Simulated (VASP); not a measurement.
Here is a VASP 6.6.1 calculation.

INCAR

```
SYSTEM = Si
  PREC = Accurate
  ENCUT = 500
  EDIFF = 1E-7
  ISMEAR = 0
  SIGMA = 0.05
  LREAL = .FALSE.
  LASPH = .TRUE.
  NELM = 120
  ALGO = Normal
  ISIF = 3
  LWAVE = .FALSE.
  LCHARG = .FALSE.
  GGA = CA
  IBRION = 2
  NSW = 80
  EDIFFG = -0.003
  PSTRESS = 140.0
  GGA_COMPAT = .FALSE.
  NELMIN = 4
```

Contents of KPOINTS:

```
regular mesh
0
G
  20 20 20
  0 0 0
```

POSCAR

```
Si
1.0
   -2.3942031551      2.1960846066      1.2717642795
    2.3942031551     -2.1960846066      1.2717642795
    2.3942031551      2.1960846066     -1.2717642795
Si
2
Direct
   -0.1102062483     -0.1102062483      0.0000000000
    0.8902062483      0.3902062483      0.5000000000
```

Potentials or basis: VASP PAW LDA potentials, release 64 (Si).

The run is started by

```console
$ cat potpaw_LDA.64/Si/POTCAR > POTCAR
$ mpirun -np 1 vasp_std > vasp.out
```

(1) What does it give for the band gap on the k mesh?

(2) Estimate the relaxed cell.

(3) Estimate the space group after relaxing (to 0.1 Å).

Results:

(1) zero (bands 4 and 5 overlap by 8.20 eV).

(2) a = 3.477 Å, b = 3.477 Å, c = 3.477 Å, α = 93.29°, β = 102.01°, γ = 137.26°.

(3) P6/mmm (No. 191).

Caveat: the cell is relaxed towards a set pressure, so the run minimises the enthalpy, not the energy.

Timing: the LDA cell relaxation behind this (2 atoms in its input) needed 14 min of wall time on one MPI rank of virtual AMD Turin. The host was shared with other jobs.
